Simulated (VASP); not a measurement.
Set up this calculation in VASP 6.6.1, as the native input.

```
Task                   : single point
Functional             : PBE
Potentials or basis    : VASP PAW PBE potentials, release 64 (Ba_sv, Zr_sv, O)
Cutoff                 : 600 eV
k mesh                 : 4 × 4 × 4, shifted
Occupations            : gaussian, width 0.01 eV
Spin                   : no spin polarisation
Dipole correction      : no
Further INCAR settings : ALGO = Normal; EDIFF = 1e-06; NBANDS = 28
```

The structure of BaZrO3 lies in POSCAR:

```
BaZrO3
1.0
    4.2053548701      0.0000000000      0.0000000000
    0.0000000000      4.2053548701      0.0000000000
    0.0000000000      0.0000000000      4.2053548701
Ba Zr O
1 1 3
Direct
    0.0000000000      0.0000000000      0.0000000000
    0.5000000000      0.5000000000      0.5000000000
    0.5000000000      0.5000000000      0.0000000000
    0.5000000000      0.0000000000      0.5000000000
    0.0000000000      0.5000000000      0.5000000000
```

The input as run:

INCAR

```
ALGO     = Normal         # electronic algorithm
EDIFF    = 1E-6           # SCF threshold, eV
ENCUT    = 600            # plane-wave cutoff, eV
GGA      = PE             # functional
GGA_COMPAT= False        
ISIF     = 2              # what is computed and relaxed
ISMEAR   = 0              # smearing method
LASPH    = True           # aspherical terms in the spheres
LCHARG   = False          # write CHGCAR
LREAL    = False          # projectors in reciprocal space
LWAVE    = False          # write WAVECAR
NBANDS   = 28             # bands
NELM     = 120            # most SCF steps
PREC     = Accurate       # precision mode
SIGMA    = 0.01           # smearing width, eV
```

KPOINTS

```
Automatic mesh
0
Gamma
  4 4 4
  0.5 0.5 0.5
```

Potentials or basis: VASP PAW PBE potentials, release 64 (Ba_sv, Zr_sv, O).

Run with:

```sh
$ cat potpaw_PBE.64/Ba_sv/POTCAR potpaw_PBE.64/Zr_sv/POTCAR potpaw_PBE.64/O/POTCAR > POTCAR
$ mpirun -np 1 vasp_std > vasp.out
```

It gave:

```
Pressure               : 3.2 GPa
Band gap on the k mesh : 3.97 eV (least direct gap 4.39 eV)
```

Caveat: the cell stands under pressure; spin-orbit coupling is left out, which moves the levels of the heavy elements; a shifted mesh leaves out Γ, where band edges can lie.

It took 18 s on 1 thread of Intel Xeon 8481C (shared host), peak memory 0.21 GiB.
